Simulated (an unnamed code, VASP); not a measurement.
One calculation of Cu, two programs

INCAR

```
ALGO = Fast
EDIFF = 1E-6
ENCUT = 520
GGA = PS
ISIF = 2
ISMEAR = 0
LASPH = True
LCHARG = True
LELF = True
LREAL = False
LVHAR = True
LWAVE = False
NBANDS = 12
NELM = 100
PREC = Accurate
SIGMA = 0.15
```

File KPOINTS:

```
k-points
0
Gamma
  24 24 24
```

Contents of POSCAR:

```
Cu
1.0
   -1.4427933200      1.4462335236      1.3796884333
    1.4427933200     -1.4393531164      1.3724744667
    1.4427933200      1.4393531164     -1.3724744667
Cu
1
Direct
    0.0000000000      0.0000000000      0.0000000000
```

Input for the unnamed code:

```yaml
crystal:
  lattice:
    - [-1.44279332, 1.4462335236, 1.3796884333]
    - [1.44279332, -1.4393531164, 1.3724744667]
    - [1.44279332, 1.4393531164, -1.3724744667]
  atoms:
    - { symbol: Cu, position: [0.0, 0.0, 0.0] }
basis:
  ecutwfc: 420
kpoints:
  mp_grid: { grid: [24, 24, 24] }
hamiltonian:
  xc: pbesol
scf:
  occupations: { method: gaussian, width: 0.15 }
output:
  forces: true
  stress: true
  eigenvalues: true
```

Change from the starting cell: strain +0.0050 x Voigt [0, 0, 0, 1, 0, 0], atoms carried along.

Alike in both runs: task single point; functional PBEsol; k mesh 24 × 24 × 24; occupations gaussian, width 0.15 eV; no spin polarisation.

|  | VASP | unnamed code |
| --- | --- | --- |
| version | VASP 6.6.1 | unnamed code |
| potentials or method | VASP PAW PBE potentials, release 64 (Cu) | scalar-relativistic, plane waves, PAW |
| plane-wave cutoff (eV) | 520 | 420 |
| valence electrons in the cell | 11 | 19 |

|  | VASP | unnamed code | unnamed code less VASP |
| --- | --- | --- | --- |
| gap on the k mesh at the Fermi level (eV) | none | none | - |
| pressure (GPa) | -0.5 | -1.4 | -0.88 |
| traceless stress, the component that is largest in VASP (GPa) | -0.47 | -0.49 | -0.011 |

VASP's potentials were made for PBE, not for PBEsol. A gap of «none» marks a metal or a gap that the smearing closes. The functional is the same, so the differences come from potentials, cutoffs and numerics. VASP's potentials hold 11 valence electrons a cell and the unnamed code's 19, so a difference there can come from the potentials and not from the codes.

Time and hardware:

|  | unnamed code | VASP |
| --- | --- | --- |
| wall time | 16 s | not given |
| run on | 1 thread | 1 core |
| processor | Intel Xeon 6975P-C (Granite Rapids) | Intel Xeon 8259CL |
| launch command | `dft run input.yaml --threads 1 --pin off --max-ram 2560MiB --backend cpu --events-out ev --progress --plain --runs-dir out` | `mpirun -np 1 vasp_std > vasp.out` |

Each run was timed once on a shared host, so it is rough. A run may also have computed things that aren't shown. The unnamed code was a development build. These times show the scale of the cost.
